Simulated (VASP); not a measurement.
# B27AsN26 (a cell with a defect) in VASP: further runs

Runs on B27AsN26 (a cell with a defect). Level: PBE. Tasks: single point.

Everything below comes from runs of VASP 6.6.1. Logs are shortened: lines on timing, memory, paths and dates and some standing lists are left out, and cuts for length are marked.

### Step 1. The cell of the first run

The cell holds a defect, 54 atoms: a = 7.669 Å, b = 7.669 Å, c = 7.669 Å, α = 60.00°, β = 60.00°, γ = 60.00°.

### Step 2. Single point, PBE

INCAR reads:

```
SYSTEM = B27AsN26
PREC = Accurate
ENCUT = 520
EDIFF = 1E-7
ISMEAR = -1
SIGMA = 0.01
LREAL = Auto
LASPH = .TRUE.
NELM = 60
ALGO = Normal
ISIF = 2
LWAVE = .FALSE.
LCHARG = .TRUE.
GGA = PE
LELF = .TRUE.
LVHAR = .TRUE.
NBANDS = 141
```

KPOINTS reads:

```
Automatic mesh
0
G
  4 4 4
  0 0 0
```

POSCAR reads:

```
B27AsN26
1.0
    0.0000000000      5.4225000000      5.4225000000
    5.4225000000      0.0000000000      5.4225000000
    5.4225000000      5.4225000000      0.0000000000
B As N
27 1 26
Direct
   -0.0126975790     -0.0126975790     -0.0126975790
   -0.0126975790     -0.0126975790      0.3714260702
    0.0007128356      0.0007128356      0.6659538311
   -0.0126975790      0.3714260702     -0.0126975790
   -0.0006343763      0.3340192044      0.3340192044
   -0.0006343763      0.3340192044      0.6659293008
    0.0007128356      0.6659538311      0.0007128356
   -0.0006343763      0.6659293008      0.3340192044
    0.0007128356      0.6659538311      0.6659538311
    0.3714260702     -0.0126975790     -0.0126975790
    0.3340192044     -0.0006343763      0.3340192044
    0.3340192044     -0.0006343763      0.6659293008
    0.3340192044      0.3340192044     -0.0006343763
    0.3333333333      0.3333333333      0.3333333333
    0.3340192044      0.3340192044      0.6659293008
    0.3340192044      0.6659293008     -0.0006343763
    0.3340192044      0.6659293008      0.3340192044
    0.3329030316      0.6668101006      0.6668101006
    0.6659538311      0.0007128356      0.0007128356
    0.6659293008     -0.0006343763      0.3340192044
    0.6659538311      0.0007128356      0.6659538311
    0.6659293008      0.3340192044     -0.0006343763
    0.6659293008      0.3340192044      0.3340192044
    0.6668101006      0.3329030316      0.6668101006
    0.6659538311      0.6659538311      0.0007128356
    0.6668101006      0.6668101006      0.3329030316
    0.6668101006      0.6668101006      0.6668101006
    0.0833333333      0.0833333333      0.0833333333
    0.0828427860      0.0828427860      0.4239046714
    0.0828427860      0.0828427860      0.7437430899
    0.0828427860      0.4239046714      0.0828427860
    0.0831892956      0.4167146793      0.4167146793
    0.0828427860      0.4239046714      0.7437430899
    0.0828427860      0.7437430899      0.0828427860
    0.0828427860      0.7437430899      0.4239046714
    0.0836020085      0.7499104416      0.7499104416
    0.4239046714      0.0828427860      0.0828427860
    0.4167146793      0.0831892956      0.4167146793
    0.4239046714      0.0828427860      0.7437430899
    0.4167146793      0.4167146793      0.0831892956
    0.4167146793      0.4167146793      0.4167146793
    0.4167644157      0.4167644157      0.7499022510
    0.4239046714      0.7437430899      0.0828427860
    0.4167644157      0.7499022510      0.4167644157
    0.4167644157      0.7499022510      0.7499022510
    0.7437430899      0.0828427860      0.0828427860
    0.7437430899      0.0828427860      0.4239046714
    0.7499104416      0.0836020085      0.7499104416
    0.7437430899      0.4239046714      0.0828427860
    0.7499022510      0.4167644157      0.4167644157
    0.7499022510      0.4167644157      0.7499022510
    0.7499104416      0.7499104416      0.0836020085
    0.7499022510      0.7499022510      0.4167644157
    0.7499104416      0.7499104416      0.7499104416
```

Potentials or basis: VASP PAW PBE potentials, release 64 (B, As, N).

Launch:

```bash
$ cat potpaw_PBE.64/B/POTCAR potpaw_PBE.64/As/POTCAR potpaw_PBE.64/N/POTCAR > POTCAR
$ mpirun -np 1 vasp_std > vasp.out
```

OUTCAR:

```text
SYSTEM = B27AsN26
   PREC = Accurate
   ENCUT = 520
   EDIFF = 1E-7
   ISMEAR = -1
   LREAL = Auto
   LASPH = .TRUE.
   NELM = 60
   ISIF = 2
   GGA = PE

 ion  position               nearest neighbor table
   1  0.987  0.987  0.987-  30 1.54  34 1.54  46 1.54  28 1.80
   2  0.987  0.987  0.371-  35 1.54  47 1.54  29 1.54  28 1.80
   3  0.001  0.001  0.666-  30 1.52  29 1.52  36 1.57  48 1.57
   4  0.987  0.371  0.987-  33 1.54  49 1.54  31 1.54  28 1.80
   5  0.999  0.334  0.334-  32 1.56  50 1.56  29 1.57  31 1.57
   6  0.999  0.334  0.666-  32 1.56  51 1.56  30 1.57  33 1.57
[... 46 lines left out ...]
  53  0.750  0.750  0.417-   8 1.56  20 1.56  26 1.57  27 1.57
  54  0.750  0.750  0.750-  27 1.56  21 1.57  25 1.57   9 1.57

  LATTYP: Found a face centered cubic cell.
 ALAT       =    10.8450000000

  Lattice vectors:

 A1 = (   0.0000000000,   5.4225000000,   5.4225000000)
 A2 = (   5.4225000000,   0.0000000000,   5.4225000000)
 A3 = (   5.4225000000,   5.4225000000,   0.0000000000)

Analysis of symmetry for initial positions (statically):
=====================================================================
 Subroutine PRICEL returns:
 Original cell was already a primitive cell.

 Routine SETGRP: Setting up the symmetry group for a
 face centered cubic supercell.

 Subroutine GETGRP returns: Found 24 space group operations
 (whereof  6 operations were pure point group operations)
 out of a pool of 48 trial point group operations.

The static configuration has the point symmetry C_3v.
 The point group associated with its full space group is T_d .

Analysis of symmetry for dynamics (positions and initial velocities):
=====================================================================
 Subroutine PRICEL returns:
 Original cell was already a primitive cell.

 Routine SETGRP: Setting up the symmetry group for a
 face centered cubic supercell.

 Subroutine GETGRP returns: Found 24 space group operations
 (whereof  6 operations were pure point group operations)
 out of a pool of 48 trial point group operations.

The dynamic configuration has the point symmetry C_3v.
 The point group associated with its full space group is T_d .

 Subroutine INISYM returns: Found 24 space group operations
 (whereof  6 operations are pure point group operations),
 and found     1 'primitive' translations

[... 182 lines left out ...]
   LREAL  =      T    real-space projection
   EDIFFG = 0.1E-05   stopping-criterion for IOM
   NSW    =      0    number of steps for IOM
   IBRION =     -1    ionic relax: 0-MD 1-quasi-New 2-CG
   NFREE  =      0    steps in history (QN), initial steepest desc. (CG)
   ISIF   =      2    stress and relaxation
   ISYM   =      2    0-nonsym 1-usesym 2-fastsym
   POTIM  = 0.5000    time-step for ionic-motion
   TEBEG  =    0.0;   TEEND  =   0.0 temperature during run
   PSTRESS=    0.0 pullay stress
   NELECT =     216.0000    total number of electrons
   NUPDOWN=      -1.0000    fix difference up-down
   EMIN   =  10.00;   EMAX   =-10.00  energy-range for DOS
   EFERMI =   0.00;   METHOD = LEGACY
   ISMEAR =    -1;   SIGMA  =   0.01  broadening in eV -4-tet -1-fermi 0-gaus
   EFERMI_NEDOS =   21; number of points for ismear=-14 and -15
   IALGO  =     38    algorithm
   IMIX   =      4    mixing-type and parameters
     AMIX     =   0.40;   BMIX     =  1.00
     AMIX_MAG =   1.60;   BMIX_MAG =  1.00
  volume/ion in A,a.u.               =       5.91        39.85
  Fermi-wavevector in a.u.,A,eV,Ry     =   1.437749  2.716952 28.124920  2.067123
  Thomas-Fermi vector in A             =   2.556793
   LORBIT       =      0    0 simple, 1 ext, 2 COOP (PROOUT), +10 PAW based schemes
   GGA     = PE    functional components
   LHFCALC =     F    Hartree Fock is set to
   AEXX    =    0.0000 exact exchange contribution
   IVDW    =     0    specifies the selected vdW correction
   LEPSILON=     F    determine dielectric tensor
   LRPA    =     F    only Hartree local field effects (RPA)
 non-spin polarized calculation
  energy-cutoff  :      520.00
  volume of cell :      318.88
 maximum number of plane-waves:      8620
 NGX is ok and might be reduce to    60

 number of electron     215.9999975 magnetization

 Free energy of the ion-electron system (eV)
  ---------------------------------------------------
  ext. energy  EPLUGINS =         0.00000000
  ---------------------------------------------------
  free energy    TOTEN  =      -456.83923938 eV

  energy without entropy =     -456.83923938  energy(sigma->0) =     -456.83923938

 E-fermi :   9.2097     XC(G=0): -12.9047

 val. band max:        8.9031993644   @ k =   0.0000   0.0000   0.0000
 cond. band min:      12.0624345823   @ k =   0.5000   0.5000   0.0000
 fundamental gap:      3.1592352178
 Fermi energy:         9.2097090743

 k-point     1 :       0.0000    0.0000    0.0000
  band No.  band energies     occupation
      1     -12.6610      2.00000
      2     -10.2864      2.00000
      3     -10.2864      2.00000
      4     -10.2864      2.00000
      5     -10.1184      2.00000
      6     -10.0918      2.00000
[... 973 lines left out ...]
    119      16.1092      0.00000
    120      16.1259      0.00000
 [bands above 120 left out]

------------------------ aborting loop because EDIFF is reached ----------------------------------------

  FORCE on cell =-STRESS in cart. coord.  units (eV):
  Direction    XX          YY          ZZ          XY          YZ          ZX
  --------------------------------------------------------------------------------------
  -------------------------------------------------------------------------------------
  Total       40.0093294     40.0093294     40.0093294      0.0000000      0.0000000     -0.0000000
  in kB      201.0218090    201.0218090    201.0218090      0.0000000      0.0000000     -0.0000000
  external PRESSURE =     201.0218090 kB  Pullay stress =       0.0000000 kB

 VOLUME and BASIS-vectors are now :
 -----------------------------------------------------------------------------
  energy-cutoff  :      520.00
  volume of cell :      318.88
      direct lattice vectors                 reciprocal lattice vectors
     0.000000000  5.422500000  5.422500000    -0.092208391  0.092208391  0.092208391
     5.422500000  0.000000000  5.422500000     0.092208391 -0.092208391  0.092208391
     5.422500000  5.422500000  0.000000000     0.092208391  0.092208391 -0.092208391

 POSITION                                       TOTAL-FORCE (eV/Angst)
 -----------------------------------------------------------------------------------
     10.70729     10.70729     10.70729        -0.112475     -0.112475     -0.112475
      7.36771      7.36771     10.70729         0.112475      0.112475     -0.112475
      3.61500      3.61500      0.00773        -0.000000     -0.000000      0.000835
      7.36771     10.70729      7.36771         0.112475     -0.112475      0.112475
      3.62244      7.23028      7.23028         0.007097      0.004768      0.004768
      5.42222      9.03006      7.23028        -0.004768     -0.007097      0.004768
[... 46 lines left out ...]
      6.32625      6.32625      8.13269        -0.000000     -0.000000     -0.000004
      8.13278      8.13278      8.13278        -0.000722     -0.000722     -0.000722
 -----------------------------------------------------------------------------------
    total drift:                               -0.000009     -0.000009     -0.000008

  FREE ENERGIE OF THE ION-ELECTRON SYSTEM (eV)
  ---------------------------------------------------
  free  energy   TOTEN  =      -456.8392393792 eV

  energy  without entropy=     -456.8392393792  energy(sigma->0) =     -456.83923938
```

It took 23 min on 1 thread of Intel Xeon 8481C, shared host; peak memory 0.64 GiB.

Results:

- Free energy: -456.8392 eV
- Pressure: 20.1 GPa
- Largest force: 0.195 eV/Å
- Band gap on the k mesh: 3.16 eV

Forces in eV/Å, atoms in the order of the input:
```
B   -0.112 -0.112 -0.112
B    0.112  0.112 -0.112
B    0.000  0.000  0.001
B    0.112 -0.112  0.112
B    0.007  0.005  0.005
B   -0.005 -0.007  0.005
B    0.000  0.001  0.000
B   -0.005  0.005 -0.007
B   -0.001  0.000  0.000
B   -0.112  0.112  0.112
B    0.005  0.007  0.005
B   -0.007 -0.005  0.005
B    0.005  0.005  0.007
B    0.000  0.000  0.000
B   -0.005 -0.005  0.007
B   -0.007  0.005 -0.005
B   -0.005  0.007 -0.005
B   -0.009  0.009  0.009
B    0.001  0.000  0.000
B    0.005 -0.005 -0.007
B    0.000 -0.001  0.000
B    0.005 -0.007 -0.005
B    0.007 -0.005 -0.005
B    0.009 -0.009  0.009
B    0.000  0.000 -0.001
B    0.009  0.009 -0.009
B   -0.009 -0.009 -0.009
As   0.000  0.000  0.000
N   -0.001 -0.001  0.004
N    0.001  0.001  0.004
N   -0.001  0.004 -0.001
N    0.002 -0.002 -0.002
N   -0.004  0.001 -0.001
N    0.001  0.004  0.001
N   -0.004 -0.001  0.001
N   -0.001  0.001  0.001
N    0.004 -0.001 -0.001
N   -0.002  0.002 -0.002
N    0.001 -0.004 -0.001
N   -0.002 -0.002  0.002
N    0.002  0.002  0.002
N    0.000  0.000  0.000
N    0.001 -0.001 -0.004
N    0.000  0.000  0.000
N    0.000  0.000  0.000
N    0.004  0.001  0.001
N   -0.001 -0.004  0.001
N    0.001 -0.001  0.001
N   -0.001  0.001 -0.004
N    0.000  0.000  0.000
N    0.000  0.000  0.000
N    0.001  0.001 -0.001
N    0.000  0.000  0.000
N   -0.001 -0.001 -0.001
```

Levels at points of the mesh, in eV from the valence-band top:
| k point | band 105 | band 106 | band 107 | band 108 | band 109 | band 110 | band 111 | band 112 |
| --- | --- | --- | --- | --- | --- | --- | --- | --- |
| (0.00, 0.00, 0.00) | -1.72 | 0.00 | 0.00 | 0.00 | 4.16 | 4.16 | 4.16 | 4.53 |
| (0.50, 0.00, 0.00) | -1.92 | -1.66 | -0.31 | -0.31 | 4.76 | 4.84 | 4.84 | 4.99 |
| (0.50, 0.50, 0.00) | -2.02 | -1.72 | -0.60 | -0.60 | 3.16 | 6.21 | 6.27 | 6.49 |

### Step 3. Single point, PBE

INCAR reads:

```
PREC = Accurate
ENCUT = 520
EDIFF = 1E-6
ISMEAR = -1
SIGMA = 0.01
LREAL = Auto
LASPH = True
NELM = 120
ALGO = Normal
ISIF = 2
LWAVE = False
LCHARG = False
GGA = PE
NBANDS = 146
GGA_COMPAT = False
```

KPOINTS reads:

```
regular mesh
0
Gamma
  3 3 3
```

POSCAR reads:

```
B27AsN26
1.0
    0.0000000000      5.4225000000      5.4225000000
    5.4225000000      0.0000000000      5.4225000000
    5.4225000000      5.4225000000      0.0000000000
B As N
27 1 26
Direct
   -0.0126951983     -0.0126951983     -0.0126951983
   -0.0126951983     -0.0126951983      0.3714189283
    0.0007159245      0.0007159245      0.6659507422
   -0.0126951983      0.3714189283     -0.0126951983
   -0.0006352186      0.3340207313      0.3340207313
   -0.0006352186      0.3340207313      0.6659270893
    0.0007159245      0.6659507422      0.0007159245
   -0.0006352186      0.6659270893      0.3340207313
    0.0007159245      0.6659507422      0.6659507422
    0.3714189283     -0.0126951983     -0.0126951983
    0.3340207313     -0.0006352186      0.3340207313
    0.3340207313     -0.0006352186      0.6659270893
    0.3340207313      0.3340207313     -0.0006352186
    0.3333333333      0.3333333333      0.3333333333
    0.3340207313      0.3340207313      0.6659270893
    0.3340207313      0.6659270893     -0.0006352186
    0.3340207313      0.6659270893      0.3340207313
    0.3329072722      0.6668086871      0.6668086871
    0.6659507422      0.0007159245      0.0007159245
    0.6659270893     -0.0006352186      0.3340207313
    0.6659507422      0.0007159245      0.6659507422
    0.6659270893      0.3340207313     -0.0006352186
    0.6659270893      0.3340207313      0.3340207313
    0.6668086871      0.3329072722      0.6668086871
    0.6659507422      0.6659507422      0.0007159245
    0.6668086871      0.6668086871      0.3329072722
    0.6668086871      0.6668086871      0.6668086871
    0.0833333333      0.0833333333      0.0833333333
    0.0828423160      0.0828423160      0.4239054515
    0.0828423160      0.0828423160      0.7437432499
    0.0828423160      0.4239054515      0.0828423160
    0.0831855200      0.4167159378      0.4167159378
    0.0828423160      0.4239054515      0.7437432499
    0.0828423160      0.7437432499      0.0828423160
    0.0828423160      0.7437432499      0.4239054515
    0.0836042206      0.7499097042      0.7499097042
    0.4239054515      0.0828423160      0.0828423160
    0.4167159378      0.0831855200      0.4167159378
    0.4239054515      0.0828423160      0.7437432499
    0.4167159378      0.4167159378      0.0831855200
    0.4167159378      0.4167159378      0.4167159378
    0.4167636161      0.4167636161      0.7499030506
    0.4239054515      0.7437432499      0.0828423160
    0.4167636161      0.7499030506      0.4167636161
    0.4167636161      0.7499030506      0.7499030506
    0.7437432499      0.0828423160      0.0828423160
    0.7437432499      0.0828423160      0.4239054515
    0.7499097042      0.0836042206      0.7499097042
    0.7437432499      0.4239054515      0.0828423160
    0.7499030506      0.4167636161      0.4167636161
    0.7499030506      0.4167636161      0.7499030506
    0.7499097042      0.7499097042      0.0836042206
    0.7499030506      0.7499030506      0.4167636161
    0.7499097042      0.7499097042      0.7499097042
```

Potentials or basis: VASP PAW PBE potentials, release 64 (B, As_d, N).

Launch:

```bash
$ cat potpaw_PBE.64/B/POTCAR potpaw_PBE.64/As_d/POTCAR potpaw_PBE.64/N/POTCAR > POTCAR
$ mpirun -np 1 vasp_std > vasp.out
```

Wall time 5.3 min (1 thread of Intel Xeon 6975P-C (Granite Rapids), shared host); peak memory 0.56 GiB.

Results (log left out):

```yaml
Free_energy: -457.0214 eV
Pressure: 19.8 GPa
Largest_force: 0.043 eV/Å
Band_gap_on_the_k_mesh: 3.32 eV
```

Forces in eV/Å, atoms in the order of the input:
```
B    0.025  0.025  0.025
B   -0.025 -0.025  0.025
B    0.000  0.000 -0.001
B   -0.025  0.025 -0.025
B    0.006  0.004  0.004
B   -0.004 -0.006  0.004
B    0.000 -0.001  0.000
B   -0.004  0.004 -0.006
B    0.001  0.000  0.000
B    0.025 -0.025 -0.025
B    0.004  0.006  0.004
B   -0.006 -0.004  0.004
B    0.004  0.004  0.006
B    0.000  0.000  0.000
B   -0.004 -0.004  0.006
B   -0.006  0.004 -0.004
B   -0.004  0.006 -0.004
B   -0.009  0.009  0.009
B   -0.001  0.000  0.000
B    0.004 -0.004 -0.006
B    0.000  0.001  0.000
B    0.004 -0.006 -0.004
B    0.006 -0.004 -0.004
B    0.009 -0.009  0.009
B    0.000  0.000  0.001
B    0.009  0.009 -0.009
B   -0.009 -0.009 -0.009
As   0.000  0.000  0.000
N    0.000  0.000  0.007
N    0.000  0.000  0.007
N    0.000  0.007  0.000
N    0.001 -0.001 -0.001
N   -0.007  0.000  0.000
N    0.000  0.007  0.000
N   -0.007  0.000  0.000
N    0.000  0.000  0.000
N    0.007  0.000  0.000
N   -0.001  0.001 -0.001
N    0.000 -0.007  0.000
N   -0.001 -0.001  0.001
N    0.001  0.001  0.001
N    0.000  0.000  0.001
N    0.000  0.000 -0.007
N    0.000  0.001  0.000
N   -0.001  0.000  0.000
N    0.007  0.000  0.000
N    0.000 -0.007  0.000
N    0.000  0.000  0.000
N    0.000  0.000 -0.007
N    0.001  0.000  0.000
N    0.000 -0.001  0.000
N    0.000  0.000  0.000
N    0.000  0.000 -0.001
N    0.000  0.000  0.000
```

Levels at points of the mesh, in eV from the valence-band top:
```csv
k point,band 110,band 111,band 112,band 113,band 114,band 115,band 116,band 117
"(0.00, 0.00, 0.00)",-1.70,0.00,0.00,0.00,4.18,4.18,4.18,4.55
```
